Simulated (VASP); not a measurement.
# Sn24O49 (a cell with a defect) in VASP: single point with HSE06

Aim: the single point of Sn24O49 (a cell with a defect) with HSE06.

Program: VASP 6.6.1. These are calculated values, not measurements. Logs are shortened: lines on timing, memory, paths and dates and some standing lists are left out, and cuts for length are marked.

### Step 1. The cell of the first run

The cell holds a defect, 73 atoms: a = 9.538 Å, b = 9.538 Å, c = 9.636 Å, α = 90.00°, β = 90.00°, γ = 90.00°.

### Step 2. Single point, HSE06

POSCAR reads:

```
Sn24O49
1.0
    9.5380920000      0.0000000000      0.0000000000
    0.0000000000      9.5380920000      0.0000000000
    0.0000000000      0.0000000000      9.6363030000
Sn O
24 49
Direct
    0.0006530000      0.0008610000      0.9982230000
    0.9978360000      0.9984540000      0.3326590000
    0.9983560000      0.9980400000      0.6638310000
    0.0023040000      0.4992980000      0.9957910000
    0.0017360000      0.4987660000      0.3301780000
    0.9960750000      0.5023920000      0.6628060000
    0.4990920000      0.0025200000      0.0007760000
    0.5022800000      0.9961330000      0.3337390000
    0.4986100000      0.0018670000      0.6663490000
    0.5081260000      0.5082600000      0.9982430000
    0.5007290000      0.5000050000      0.3309300000
    0.4998900000      0.5009400000      0.6655700000
    0.2441490000      0.2402480000      0.1738320000
    0.2529080000      0.2529940000      0.4982890000
    0.2402790000      0.2444880000      0.8227860000
    0.2506480000      0.7504460000      0.1645020000
    0.2495290000      0.7485330000      0.4982640000
    0.2522170000      0.7519620000      0.8308750000
    0.7517810000      0.2524000000      0.1656250000
    0.7484060000      0.2496740000      0.4982280000
    0.7502850000      0.2508000000      0.8319960000
    0.7530590000      0.7505550000      0.1654680000
    0.7490990000      0.7492030000      0.4982470000
    0.7504190000      0.7532960000      0.8309980000
    0.1551030000      0.1555030000      0.9981900000
    0.1495910000      0.1513780000      0.3387420000
    0.1511810000      0.1499260000      0.6579180000
    0.1530510000      0.6547750000      0.9963120000
    0.1538790000      0.6521600000      0.3301080000
    0.1547240000      0.6516910000      0.6661730000
    0.6546460000      0.1532430000      0.0002180000
    0.6514850000      0.1549510000      0.3303370000
    0.6519270000      0.1541470000      0.6663730000
    0.6578160000      0.6582280000      0.9981930000
    0.6513420000      0.6568050000      0.3316880000
    0.6566710000      0.6515510000      0.6648160000
    0.3987620000      0.3096110000      0.0444270000
    0.3473140000      0.3461200000      0.3326960000
    0.3461150000      0.3474180000      0.6638280000
    0.3469990000      0.8481270000      0.9987340000
    0.3488420000      0.8426720000      0.3330090000
    0.3444170000      0.8506930000      0.6631590000
    0.8480570000      0.3470960000      0.9977490000
    0.8506450000      0.3444940000      0.3333290000
    0.8426940000      0.3489010000      0.6635010000
    0.8488340000      0.8488730000      0.9982420000
    0.8467770000      0.8466870000      0.3321010000
    0.8466220000      0.8469010000      0.6643860000
    0.0992840000      0.4008580000      0.1633550000
    0.0971620000      0.4044130000      0.4982600000
    0.0838840000      0.3965930000      0.8247890000
    0.0983910000      0.9052620000      0.1655120000
    0.0943550000      0.8997460000      0.4978310000
    0.0988340000      0.9060900000      0.8312180000
    0.6139880000      0.4185470000      0.1676680000
    0.5965510000      0.4038690000      0.4983320000
    0.5954310000      0.4034580000      0.8335310000
    0.5998570000      0.9034630000      0.1650270000
    0.5984410000      0.9039770000      0.5012120000
    0.5963930000      0.9062300000      0.8327310000
    0.3962490000      0.0837640000      0.1718450000
    0.4041810000      0.0971580000      0.4982820000
    0.4006500000      0.0994000000      0.8331340000
    0.4032170000      0.5954110000      0.1629710000
    0.4036780000      0.5966420000      0.4981870000
    0.4180920000      0.6139280000      0.8287290000
    0.9058920000      0.0989820000      0.1652850000
    0.8995160000      0.0944390000      0.4986760000
    0.9049880000      0.0984920000      0.8309380000
    0.9059200000      0.5964840000      0.1637880000
    0.9037860000      0.5984620000      0.4953230000
    0.9032240000      0.5999000000      0.8314930000
    0.3106330000      0.3989800000      0.9521540000
```

INCAR.step1 reads:

```
PREC = Accurate
ENCUT = 520
EDIFF = 1E-5
ISMEAR = -1
SIGMA = 0.05
LREAL = Auto
LASPH = True
NELM = 120
ALGO = Normal
ISIF = 2
LWAVE = True
LCHARG = False
NBANDS = 357
GGA = PE
ISYM = -1
GGA_COMPAT = False
KPAR = 1
```

INCAR.step2 reads:

```
PREC = Accurate
ENCUT = 520
EDIFF = 1E-6
ISMEAR = -1
SIGMA = 0.05
LREAL = Auto
LASPH = True
NELM = 120
ALGO = Normal
ISIF = 2
LWAVE = False
LCHARG = False
GGA = PE
LHFCALC = True
HFSCREEN = 0.2079
PRECFOCK = Fast
NBANDS = 357
ISTART = 1
ISYM = -1
GGA_COMPAT = False
KPAR = 1
```

KPOINTS reads:

```
explicit points
1
Reciprocal
  0.25000000   0.25000000   0.25000000 1
```

Potentials or basis: VASP PAW PBE potentials, release 64 (Sn_d, O).

Started as:

```
> cat potpaw_PBE.64/Sn_d/POTCAR potpaw_PBE.64/O/POTCAR > POTCAR
> cp INCAR.step1 INCAR
> mpirun -np 4 vasp_std > vasp.out
> cp INCAR.step2 INCAR
> mpirun -np 4 vasp_std > vasp.out
```

OUTCAR:

```text
PREC = Accurate
   ENCUT = 520
   EDIFF = 1E-6
   ISMEAR = -1
   LREAL = Auto
   LASPH = True
   NELM = 120
   ISIF = 2
   GGA = PE
   LHFCALC = True
   HFSCREEN = 0.2079
   PRECFOCK = Fast
   ISTART = 1
   ISYM = -1

 ion  position               nearest neighbor table
   1  0.001  0.001  0.998-  46 2.05  54 2.07  67 2.07  69 2.07  52 2.07  25 2.08   3 3.22   2 3.22
                            13 3.67  15 3.67  24 3.72  22 3.72  21 3.74  16 3.74  19 3.74  18 3.74
   2  0.998  0.998  0.333-  47 2.04  26 2.06  53 2.07  68 2.07  67 2.07  52 2.07   3 3.19   1 3.22
                            13 3.63  22 3.69  23 3.72  20 3.73  19 3.74  17 3.74  16 3.75
   3  0.998  0.998  0.664-  48 2.04  27 2.06  68 2.07  53 2.07  54 2.07  69 2.07   2 3.19   1 3.22
                            15 3.63  24 3.69  23 3.72  17 3.73  18 3.74  20 3.74  21 3.75
   4  0.002  0.499  0.996-  28 2.07  43 2.07  51 2.07  72 2.08  70 2.08  49 2.08   6 3.21   5 3.22
                            15 3.72  21 3.73  19 3.73  16 3.74  18 3.74  22 3.75
   5  0.002  0.499  0.330-  44 2.06  29 2.06  50 2.06  70 2.07  71 2.08  49 2.08   6 3.21   4 3.22
                            13 3.70  19 3.70  14 3.72  17 3.73  22 3.73  16 3.73  20 3.76
   6  0.996  0.502  0.663-  51 2.04  71 2.05  45 2.07  72 2.07  50 2.08  30 2.08   5 3.21   4 3.21
                            23 3.69  24 3.72  15 3.72  17 3.72  20 3.73  21 3.73
   7  0.499  0.003  0.001-  31 2.07  40 2.07  61 2.07  58 2.08  60 2.08  63 2.08   8 3.21   9 3.22
                            13 3.72  16 3.73  18 3.73  21 3.74  19 3.74  24 3.75
   8  0.502  0.996  0.334-  61 2.04  59 2.05  41 2.07  58 2.07  62 2.08  32 2.08   9 3.21   7 3.21
                            23 3.69  22 3.72  13 3.72  20 3.72  17 3.73  16 3.73
   9  0.499  0.002  0.666-  42 2.06  33 2.06  62 2.06  60 2.07  59 2.08  63 2.08   8 3.21   7 3.22
                            15 3.70  18 3.70  14 3.72  20 3.73  24 3.73  21 3.73  17 3.76
  10  0.508  0.508  0.998-  34 2.02  57 2.05  64 2.05  55 2.10  66 2.10  73 2.20  37 2.21  12 3.21
                            11 3.21  22 3.66  24 3.66  21 3.73  16 3.73  19 3.74  18 3.74
  11  0.501  0.500  0.331-  55 2.06  56 2.07  38 2.07  35 2.07  65 2.07  64 2.08  10 3.21  12 3.22
                            14 3.71  19 3.72  23 3.72  20 3.73  17 3.74  16 3.74  22 3.75
  12  0.500  0.501  0.666-  66 2.06  65 2.07  39 2.07  36 2.07  56 2.07  57 2.08  10 3.21  11 3.22
                            14 3.71  18 3.72  23 3.72  17 3.73  20 3.74  21 3.74  24 3.75
  13  0.244  0.240  0.174-  26 2.01  37 2.04  25 2.06  49 2.07  38 2.08  61 2.08  73 2.69  14 3.13
                            15 3.38   2 3.63   1 3.67   5 3.70   7 3.72   8 3.72
  14  0.253  0.253  0.498-  38 2.04  39 2.04  27 2.07  26 2.07  62 2.07  50 2.07  13 3.13  15 3.13
                            11 3.71  12 3.71   9 3.72   5 3.72
  15  0.240  0.244  0.823-  27 2.01  73 2.04  25 2.06  63 2.07  39 2.08  51 2.08  37 2.69  14 3.13
                            13 3.38   3 3.63   1 3.67   9 3.70   4 3.72   6 3.72
  16  0.251  0.750  0.165-  40 2.07  29 2.07  41 2.07  52 2.07  64 2.07  28 2.08  18 3.21  17 3.22
                             7 3.73   8 3.73  10 3.73   5 3.73   1 3.74  11 3.74   4 3.74   2 3.75
  17  0.250  0.749  0.498-  41 2.06  65 2.06  53 2.07  30 2.07  42 2.07  29 2.07  18 3.21  16 3.22
                             6 3.72  12 3.73   5 3.73   8 3.73   3 3.73  11 3.74   2 3.74   9 3.76
  18  0.252  0.752  0.831-  66 2.06  42 2.07  40 2.07  28 2.07  30 2.07  54 2.07  17 3.21  16 3.21
                             9 3.70  12 3.72   7 3.73  10 3.74   3 3.74   1 3.74   4 3.74
  19  0.752  0.252  0.166-  55 2.06  44 2.07  43 2.07  31 2.07  32 2.07  67 2.07  20 3.21  21 3.22
                             5 3.70  11 3.72   4 3.73  10 3.74   2 3.74   1 3.74   7 3.74
  20  0.748  0.250  0.498-  45 2.06  56 2.06  68 2.07  32 2.07  44 2.07  33 2.07  19 3.21  21 3.22
                             8 3.72  11 3.73   9 3.73   6 3.73   2 3.73  12 3.74   3 3.74   5 3.76
  21  0.750  0.251  0.832-  43 2.07  33 2.07  69 2.07  45 2.07  57 2.07  31 2.08  19 3.22  20 3.22
                             4 3.73   6 3.73  10 3.73   9 3.73   1 3.74  12 3.74   7 3.74   3 3.75
  22  0.753  0.751  0.165-  34 2.05  47 2.05  58 2.06  70 2.07  35 2.08  46 2.08  23 3.21  24 3.22
                            10 3.66   2 3.69   8 3.72   1 3.72   5 3.73  11 3.75   4 3.75
  23  0.749  0.749  0.498-  36 2.05  35 2.05  71 2.06  59 2.06  47 2.07  48 2.07  24 3.21  22 3.21
                             8 3.69   6 3.69   2 3.72   3 3.72  12 3.72  11 3.72
  24  0.750  0.753  0.831-  34 2.05  48 2.05  72 2.07  60 2.07  36 2.08  46 2.08  23 3.21  22 3.22
                            10 3.66   3 3.69   6 3.72   1 3.72   9 3.73  12 3.75   7 3.75
  25  0.155  0.156  0.998-  15 2.06  13 2.06   1 2.08
  26  0.150  0.151  0.339-  13 2.01   2 2.06  14 2.07
  27  0.151  0.150  0.658-  15 2.01   3 2.06  14 2.07
  28  0.153  0.655  0.996-   4 2.07  18 2.07  16 2.08
  29  0.154  0.652  0.330-   5 2.06  16 2.07  17 2.07
  30  0.155  0.652  0.666-  17 2.07  18 2.07   6 2.08
[... 243 lines left out ...]
   EDIFFG = 0.1E-04   stopping-criterion for IOM
   NSW    =      0    number of steps for IOM
   IBRION =     -1    ionic relax: 0-MD 1-quasi-New 2-CG
   NFREE  =      0    steps in history (QN), initial steepest desc. (CG)
   ISIF   =      2    stress and relaxation
   ISYM   =     -1    0-nonsym 1-usesym 2-fastsym
   POTIM  = 0.5000    time-step for ionic-motion
   TEBEG  =    0.0;   TEEND  =   0.0 temperature during run
   PSTRESS=    0.0 pullay stress
   NELECT =     630.0000    total number of electrons
   NUPDOWN=      -1.0000    fix difference up-down
   EMIN   =  10.00;   EMAX   =-10.00  energy-range for DOS
   EFERMI =   0.00;   METHOD = LEGACY
   ISMEAR =    -1;   SIGMA  =   0.05  broadening in eV -4-tet -1-fermi 0-gaus
   EFERMI_NEDOS =   21; number of points for ismear=-14 and -15
   IALGO  =     38    algorithm
   IMIX   =      1    mixing-type and parameters
     AMIX     =   0.40;   BMIX     =  1.00
     AMIX_MAG =   1.60;   BMIX_MAG =  1.00
  volume/ion in A,a.u.               =      12.01        81.04
  Fermi-wavevector in a.u.,A,eV,Ry     =   1.466371  2.771039 29.255844  2.150244
  Thomas-Fermi vector in A             =   2.582116
   LORBIT       =      0    0 simple, 1 ext, 2 COOP (PROOUT), +10 PAW based schemes
   GGA     = PE    functional components
   LHFCALC =     T    Hartree Fock is set to
   PRECFOCK=fast      Normal, Fast or Accurate (Low or Medium for compatibility)
   ENCUT4O =  -1.0   cutoff for four orbital integrals eV
   NKREDX  =     1    reduce k-point grid by
   NKREDY  =     1    reduce k-point grid by
   NKREDZ  =     1    reduce k-point grid by
   AEXX    =    0.2500 exact exchange contribution
   HFSCREEN=    0.2079 screening length (either q_TF or 0.3 A-1)
   HFSCREENC=   0.2079 screening length for correlation (either q_TF or 0.3 A-1)
   ENCUTFOCK=  -1.0 apply spherical cutoff to Coloumb kernel
   IVDW    =     0    specifies the selected vdW correction
   LEPSILON=     F    determine dielectric tensor
   LRPA    =     F    only Hartree local field effects (RPA)
 non-spin polarized calculation
  energy-cutoff  :      520.00
  volume of cell :      876.66
 maximum number of plane-waves:     23594
 NGX is ok and might be reduce to    70

 number of electron     630.0000015 magnetization

 Free energy of the ion-electron system (eV)
  ---------------------------------------------------
  ext. energy  EPLUGINS =         0.00000000
  ---------------------------------------------------
  free energy    TOTEN  =      -573.32550711 eV

  energy without entropy =     -573.32550711  energy(sigma->0) =     -573.32550711

 E-fermi :   5.9331     XC(G=0):  -9.1826

 val. band max:        4.6114556975   @ k =   0.2500   0.2500   0.2500
 cond. band min:       8.5105260157   @ k =   0.2500   0.2500   0.2500
 fundamental gap:      3.8990703181
 Fermi energy:         5.9330682578

 k-point     1 :       0.2500    0.2500    0.2500
  band No.  band energies     occupation
      1     -18.9066      2.00000
      2     -17.7641      2.00000
      3     -17.7250      2.00000
      4     -17.7089      2.00000
      5     -17.6785      2.00000
      6     -17.6375      2.00000
[... 319 lines left out ...]
    326      11.7022      0.00000
    327      11.7310      0.00000
 [bands above 327 left out]

------------------------ aborting loop because EDIFF is reached ----------------------------------------

  FORCE on cell =-STRESS in cart. coord.  units (eV):
  Direction    XX          YY          ZZ          XY          YZ          ZX
  --------------------------------------------------------------------------------------
  -------------------------------------------------------------------------------------
  Total       -4.6005049     -4.5474325     -7.6146291      5.1535437     -2.5335572      2.1404571
  in kB       -8.4078048     -8.3108105    -13.9163671      9.4185291     -4.6302861      3.9118631
  external PRESSURE =     -10.2116608 kB  Pullay stress =       0.0000000 kB

 VOLUME and BASIS-vectors are now :
 -----------------------------------------------------------------------------
  energy-cutoff  :      520.00
  volume of cell :      876.66
      direct lattice vectors                 reciprocal lattice vectors
     9.538092000  0.000000000  0.000000000     0.104842771  0.000000000  0.000000000
     0.000000000  9.538092000  0.000000000     0.000000000  0.104842771  0.000000000
     0.000000000  0.000000000  9.636303000     0.000000000  0.000000000  0.103774238

 POSITION                                       TOTAL-FORCE (eV/Angst)
 -----------------------------------------------------------------------------------
      0.00623      0.00821      9.61918        -0.035553     -0.037654     -0.002630
      9.51745      9.52335      3.20560        -0.009700     -0.010465      0.018452
      9.52241      9.51940      6.39688        -0.017126     -0.008548     -0.026830
      0.02198      4.76235      9.59574        -0.026658      0.005570     -0.037059
      0.01656      4.75728      3.18170        -0.011595      0.016236      0.003047
      9.50065      4.79186      6.38700        -0.004114     -0.025527      0.023743
[... 65 lines left out ...]
      8.61503      5.72190      8.01252         0.014605     -0.015851     -0.016093
      2.96285      3.80551      9.17524         0.378275     -0.405088      0.238270
 -----------------------------------------------------------------------------------
    total drift:                                0.036749      0.030892     -0.017881

  FREE ENERGIE OF THE ION-ELECTRON SYSTEM (eV)
  ---------------------------------------------------
  free  energy   TOTEN  =      -573.3255071093 eV

  energy  without entropy=     -573.3255071093  energy(sigma->0) =     -573.32550711
```

It took 28 min on 4 MPI ranks of Intel Xeon Platinum 8559C (Emerald Rapids), shared host; peak memory 0.8 GiB.

What came out:

```yaml
Free_energy: -573.3255 eV
Pressure: -1.0 GPa
Largest_force: 0.603 eV/Å
Band_gap_on_the_k_mesh: 3.90 eV
```

Forces in eV/Å, atoms in the order of the input:
```
Sn  -0.036 -0.038 -0.003
Sn  -0.010 -0.010  0.018
Sn  -0.017 -0.009 -0.027
Sn  -0.027  0.006 -0.037
Sn  -0.012  0.016  0.003
Sn  -0.004 -0.026  0.024
Sn   0.003 -0.021  0.026
Sn  -0.020 -0.012 -0.027
Sn   0.007 -0.005 -0.017
Sn   0.056  0.057 -0.006
Sn   0.047  0.031 -0.004
Sn   0.030  0.035  0.001
Sn   0.054 -0.018  0.021
Sn  -0.018 -0.012  0.005
Sn  -0.031  0.055 -0.016
Sn   0.003  0.001  0.000
Sn   0.018  0.007 -0.007
Sn   0.036  0.010  0.003
Sn   0.017  0.038 -0.008
Sn   0.011  0.024  0.009
Sn   0.008  0.005 -0.002
Sn  -0.015 -0.002 -0.011
Sn  -0.004 -0.002  0.003
Sn   0.001 -0.021  0.006
O    0.043  0.039  0.004
O    0.040  0.036 -0.066
O    0.035  0.035  0.069
O    0.024  0.004  0.000
O    0.011  0.006 -0.005
O    0.009  0.032  0.000
O   -0.007  0.016  0.007
O    0.026  0.009  0.002
O    0.006  0.004  0.010
O    0.007  0.006  0.003
O    0.038  0.014  0.020
O    0.011  0.038 -0.020
O   -0.394  0.387 -0.235
O   -0.026 -0.027  0.020
O   -0.031 -0.024 -0.021
O   -0.017 -0.013  0.012
O   -0.027 -0.014  0.003
O    0.003 -0.017  0.003
O   -0.013 -0.021  0.000
O   -0.020  0.004 -0.010
O   -0.019 -0.028 -0.011
O    0.010  0.013  0.004
O    0.002  0.001 -0.020
O   -0.005 -0.001  0.022
O    0.018 -0.040  0.026
O    0.001  0.004 -0.020
O    0.000  0.037 -0.024
O   -0.021  0.005 -0.001
O   -0.001  0.015 -0.003
O   -0.023  0.006  0.000
O   -0.108 -0.074  0.017
O   -0.021 -0.001  0.002
O   -0.021  0.038  0.019
O   -0.021  0.016  0.015
O   -0.028  0.012 -0.030
O   -0.017  0.012 -0.014
O    0.038 -0.005  0.032
O    0.005  0.000  0.023
O   -0.034  0.010 -0.024
O    0.039 -0.019 -0.020
O   -0.001 -0.021  0.006
O   -0.068 -0.091 -0.019
O    0.009 -0.027 -0.001
O    0.018 -0.003  0.000
O    0.009 -0.024  0.005
O    0.016 -0.015  0.015
O    0.015 -0.022  0.027
O    0.015 -0.016 -0.016
O    0.378 -0.405  0.238
```

Stress tensor (GPa, compression positive):
```
-0.84  0.94  0.39
 0.94 -0.83 -0.46
 0.39 -0.46 -1.39
```

Caveat: the PAW data sets were made with another functional, which shifts forces and pressure a little; spin-orbit coupling is left out, which moves the levels of the heavy elements.
